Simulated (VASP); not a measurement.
# Al in VASP: single point with PBE

Aim: the single point of Al with PBE.

Program: VASP 6.6.1. These are calculated values, not measurements. Logs are shortened: lines on timing, memory, paths and dates and some standing lists are left out, and cuts for length are marked.

### 1 The cell of the first run

The cell holds a slab with vacuum, 3 atoms: a = 2.857 Å, b = 4.041 Å, c = 18.858 Å, α = 90.00°, β = 90.00°, γ = 90.00°.

### 2 Single point, PBE

The input, POSCAR:

```
Al
1.0
    2.8574853682      0.0000000000      0.0000000000
    0.0000000000      4.0410945620      0.0000000000
    0.0000000000      0.0000000000     18.8575000000
Al
3
Direct
    0.0000000000      0.0000000000      0.4242347775
    0.5000000000      0.5000000000      0.5000000000
    0.0000000000      0.0000000000      0.5757652225
```

The input, INCAR.step1:

```
SYSTEM = Al
ALGO = Normal ; DIPOL = 0.5 0.5 0.500
EDIFF = 1E-7 ; ENCUT = 520
GGA = PE ; IDIPOL = 3
ISIF = 2 ; ISMEAR = -1
LASPH = .TRUE. ; LCHARG = .TRUE.
LDIPOL = .TRUE. ; LREAL = .FALSE.
LWAVE = .FALSE. ; NBANDS = 12
NELM = 60 ; PREC = Accurate
SIGMA = 0.08
```

The input, KPOINTS.step1:

```
k-points
0
G
  13 9 1
  0 0 0
```

The input, INCAR.step2:

```
SYSTEM = Al
ALGO = Normal ; DIPOL = 0.5 0.5 0.500
EDIFF = 1E-7 ; ENCUT = 520
GGA = PE ; ICHARG = 11
IDIPOL = 3 ; ISIF = 2
ISMEAR = -5 ; LASPH = .TRUE.
LCHARG = .FALSE. ; LDIPOL = .TRUE.
LORBIT = 11 ; LREAL = .FALSE.
LWAVE = .FALSE. ; NBANDS = 12
NEDOS = 1001 ; NELM = 60
PREC = Accurate ; SIGMA = 0.08
```

The input, KPOINTS.step2:

```
k-points
0
G
  20 14 1
  0 0 0
```

Potentials or basis: VASP PAW PBE potentials, release 64 (Al).

Launch:

```console
> cat potpaw_PBE.64/Al/POTCAR > POTCAR
> cp INCAR.step1 INCAR
> cp KPOINTS.step1 KPOINTS
> mpirun -np 1 vasp_std > vasp.out
> cp INCAR.step2 INCAR
> cp KPOINTS.step2 KPOINTS
> mpirun -np 1 vasp_std > vasp.out
```

OUTCAR:

```text
SYSTEM = Al
   EDIFF = 1E-7
   ENCUT = 520
   GGA = PE
   ICHARG = 11
   ISIF = 2
   ISMEAR = -5
   LASPH = .TRUE.
   LORBIT = 11
   LREAL = .FALSE.
   NELM = 60
   PREC = Accurate

 ion  position               nearest neighbor table
   1  0.000  0.000  0.424-   3 2.86   2 2.86   2 2.86   2 2.86   2 2.86
   2  0.500  0.500  0.500-   1 2.86   3 2.86   1 2.86   3 2.86   1 2.86   3 2.86   1 2.86   3 2.86

   3  0.000  0.000  0.576-   1 2.86   2 2.86   2 2.86   2 2.86   2 2.86

  LATTYP: Found a simple orthorhombic cell.
 ALAT       =     2.8574853682
 B/A-ratio  =     1.4142135624
 C/A-ratio  =     6.5993338793

  Lattice vectors:

 A1 = (   2.8574853682,   0.0000000000,   0.0000000000)
 A2 = (   0.0000000000,   4.0410945620,   0.0000000000)
 A3 = (   0.0000000000,   0.0000000000,  18.8575000000)

Analysis of symmetry for initial positions (statically):
=====================================================================
 Subroutine PRICEL returns:
 Original cell was already a primitive cell.

 Routine SETGRP: Setting up the symmetry group for a
 simple orthorhombic supercell.

 Subroutine GETGRP returns: Found  8 space group operations
 (whereof  8 operations were pure point group operations)
 out of a pool of  8 trial point group operations.

The static configuration has the point symmetry D_2h.

Analysis of symmetry for dynamics (positions and initial velocities):
=====================================================================
 Subroutine PRICEL returns:
 Original cell was already a primitive cell.

 Routine SETGRP: Setting up the symmetry group for a
 simple orthorhombic supercell.

 Subroutine GETGRP returns: Found  8 space group operations
 (whereof  8 operations were pure point group operations)
 out of a pool of  8 trial point group operations.

The dynamic configuration has the point symmetry D_2h.

 Subroutine INISYM returns: Found  8 space group operations
 (whereof  8 operations are pure point group operations),
 and found     1 'primitive' translations

----------------------------------------------------------------------------------------

                                     Primitive cell

  volume of cell :     217.7545

  direct lattice vectors                    reciprocal lattice vectors
     2.857485368  0.000000000  0.000000000     0.349958047  0.000000000  0.000000000
     0.000000000  4.041094562  0.000000000     0.000000000  0.247457708  0.000000000
     0.000000000  0.000000000 18.857500000     0.000000000  0.000000000  0.053029299

  length of vectors
[... 112 lines left out ...]
   LHFCALC =     F    Hartree Fock is set to
   AEXX    =    0.0000 exact exchange contribution
   IVDW    =     0    specifies the selected vdW correction
   LEPSILON=     F    determine dielectric tensor
   LRPA    =     F    only Hartree local field effects (RPA)
 non-spin polarized calculation
 Fermi weights with tetrahedron method with Bloechl corrections
  energy-cutoff  :      520.00
  volume of cell :      217.75
 maximum number of plane-waves:      5898
 NGX is ok and might be reduce to    24

 number of electron       9.0000000 magnetization

 dipolmoment           0.000000      0.000000     -0.000000 electrons x Angstroem

 Free energy of the ion-electron system (eV)
  ---------------------------------------------------
  ext. energy  EPLUGINS =         0.00000000
  ---------------------------------------------------
  free energy    TOTEN  =        -9.83999630 eV

  energy without entropy =       -9.83999630  energy(sigma->0) =       -9.83999630

 E-fermi :  -1.3410     XC(G=0):  -3.4242

 val. band max:       -1.3476222225   @ k =   0.2500   0.5000   0.0000
 cond. band min:      -1.3863447801   @ k =   0.4000   0.5000   0.0000
 fundamental gap:     -0.0387225575
 Fermi energy:        -1.3410427673

 k-point     1 :       0.0000    0.0000    0.0000
  band No.  band energies     occupation
      1     -10.9242      2.00000
      2      -7.3377      2.00000
      3      -3.6312      2.00000
      4      -2.8098      2.00000
      5      -1.1263      0.00000
      6      -0.2884      0.00000
      7       0.7662      0.00000
      8       2.3099      0.00000
      9       2.4689      0.00000
     10       3.4169      0.00000
     11       3.4825      0.00000
     12       5.0995      0.00000
[... 331 lines left out ...]
 k-point    24 :       0.0500    0.1429    0.0000
  band No.  band energies     occupation
      1     -10.6982      2.00000
      2      -7.1299      2.00000
      3      -4.5255      2.00000
      4      -3.2277      2.00000
      5      -0.9622      0.10181
      6       0.3468      0.00000
      7       0.7673      0.00000
      8       2.5289      0.00000
      9       3.2558      0.00000
     10       3.5887      0.00000
     11       3.6412      0.00000
     12       4.5225      0.00000

 [... further k-points ...]

------------------------ aborting loop because EDIFF is reached ----------------------------------------

 vacuum level on the upper side and lower side of the slab       (xc-potential included)        -0.059        -0.059

  FORCE on cell =-STRESS in cart. coord.  units (eV):
  Direction    XX          YY          ZZ          XY          YZ          ZX
  --------------------------------------------------------------------------------------
  -------------------------------------------------------------------------------------
  Total       -3.5410404     -1.4335595     -0.1667083      0.0000000      0.0000000      0.0000000
  in kB      -26.0539944    -10.5477337     -1.2265935      0.0000000      0.0000000      0.0000000
  external PRESSURE =     -12.6094405 kB  Pullay stress =       0.0000000 kB

 VOLUME and BASIS-vectors are now :
 -----------------------------------------------------------------------------
  energy-cutoff  :      520.00
  volume of cell :      217.75
      direct lattice vectors                 reciprocal lattice vectors
     2.857485368  0.000000000  0.000000000     0.349958047  0.000000000  0.000000000
     0.000000000  4.041094562  0.000000000     0.000000000  0.247457708  0.000000000
     0.000000000  0.000000000 18.857500000     0.000000000  0.000000000  0.053029299

 POSITION                                       TOTAL-FORCE (eV/Angst)
 -----------------------------------------------------------------------------------
      0.00000      0.00000      8.00001        -0.000000      0.000000      0.004193
      1.42874      2.02055      9.42875        -0.000000      0.000000      0.000000
      0.00000      0.00000     10.85749         0.000000     -0.000000     -0.004193
 -----------------------------------------------------------------------------------
    total drift:                               -0.000000     -0.000000     -0.000000

  FREE ENERGIE OF THE ION-ELECTRON SYSTEM (eV)
  ---------------------------------------------------
  free  energy   TOTEN  =        -9.8399962975 eV

  energy  without entropy=       -9.8399962975  energy(sigma->0) =       -9.83999630

 vacuum level on the upper side and lower side of the slab         2.777         2.777

 total charge

# of ion       s       p       d       tot
------------------------------------------
    1        0.472   0.287   0.000   0.758
    2        0.437   0.321   0.000   0.758
    3        0.472   0.287   0.000   0.758
--------------------------------------------------
tot          1.380   0.894   0.000   2.274
```

OUTCAR.step1:

```text
SYSTEM = Al
   EDIFF = 1E-7
   ENCUT = 520
   GGA = PE
   ISIF = 2
   ISMEAR = -1
   LASPH = .TRUE.
   LREAL = .FALSE.
   NELM = 60
[... 592 lines left out ...]
      1.42874      2.02055      9.42875         0.000000      0.000000      0.000000
      0.00000      0.00000     10.85749         0.000000      0.000000     -0.031917
 -----------------------------------------------------------------------------------
    total drift:                               -0.000000     -0.000000     -0.000000

  FREE ENERGIE OF THE ION-ELECTRON SYSTEM (eV)
  ---------------------------------------------------
  free  energy   TOTEN  =        -9.8537044042 eV

  energy  without entropy=       -9.8210657363  energy(sigma->0) =       -9.83738507

 vacuum level on the upper side and lower side of the slab         2.777         2.777
```

OSZICAR.step1:

```text
N       E                     dE             d eps       ncg     rms          rms(c)
DAV:   1     0.206487286454E+02    0.20649E+02   -0.26233E+03   840   0.473E+02
[... 14 lines left out ...]
DAV:  16    -0.985358392133E+01   -0.17355E-04   -0.91168E-07   968   0.408E-03    0.306E-03
DAV:  17    -0.985368412369E+01   -0.10020E-03   -0.11599E-05   896   0.797E-03    0.984E-04
DAV:  18    -0.985369608179E+01   -0.11958E-04   -0.61632E-07   968   0.214E-03    0.986E-04
DAV:  19    -0.985370336905E+01   -0.72873E-05   -0.51787E-07   888   0.174E-03    0.261E-04
DAV:  20    -0.985370403749E+01   -0.66845E-06   -0.22001E-08  1000   0.453E-04    0.232E-04
DAV:  21    -0.985370440200E+01   -0.36451E-06   -0.17697E-08   812   0.306E-04    0.575E-05
DAV:  22    -0.985370440416E+01   -0.21548E-08   -0.13937E-10   868   0.676E-05
   1 F= -.98537044E+01 E0= -.98373851E+01  d E =-.326387E-01
```

Wall time 4.6 min (1 thread of Intel Xeon Platinum 8259CL at 2.50GHz (Skylake/Cascade Lake), shared host); peak memory 0.38 GiB.

Results:

- Valence electrons inside the program's atomic spheres: Al 0.76
